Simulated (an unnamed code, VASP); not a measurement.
Two plane-wave programs on Al

```
CELL_PARAMETERS angstrom
-1.69030 1.54472 1.61751
1.69030 -1.54472 1.61751
1.69030 1.54472 -1.61751
ATOMIC_POSITIONS crystal
Al 0.00000 0.00000 0.00000
```

Change from the starting cell: strain +0.0450 x Voigt [1, -1, 0, 0, 0, 0], atoms carried along.

Alike in both runs: task single point; functional PBE; k mesh 26 × 26 × 26; occupations gaussian, width 0.15 eV; no spin polarisation.

```csv
,VASP,unnamed code
version,VASP 6.6.1,unnamed code
potentials or method,"VASP PAW PBE potentials, release 64 (Al)","scalar-relativistic, plane waves, PAW"
plane-wave cutoff (eV),520,420
valence electrons in the cell,3,3
```

|  | VASP | unnamed code | unnamed code less VASP |
| --- | --- | --- | --- |
| gap on the k mesh at the Fermi level (eV) | none | none | - |
| pressure (GPa) | 0.0 | 0.0 | +0.02 |
| traceless stress, the component that is largest in VASP (GPa) | 1.64 | 1.64 | -0.002 |

A gap of «none» marks a metal or a gap that the smearing closes. The functional is the same, so the differences come from potentials, cutoffs and numerics.

Cost of the runs:

|  | VASP | unnamed code |
| --- | --- | --- |
| wall time | not given | 17 s |
| run on | 1 core | 1 thread |
| processor | AMD EPYC 7R43 (Zen 3) | Intel Xeon Platinum 8259CL (Skylake/Cascade Lake) |
| launch command | `mpirun -np 1 vasp_std > vasp.out` | `dft run input.yaml --threads 1 --pin off --max-ram 2560MiB --backend cpu --events-out ev --progress --plain --runs-dir out` |

Each time is that of a single run on a host shared with other jobs, which can slow it. A run may also have computed things that aren't shown. The unnamed code was a development build. These times show the scale of the cost.
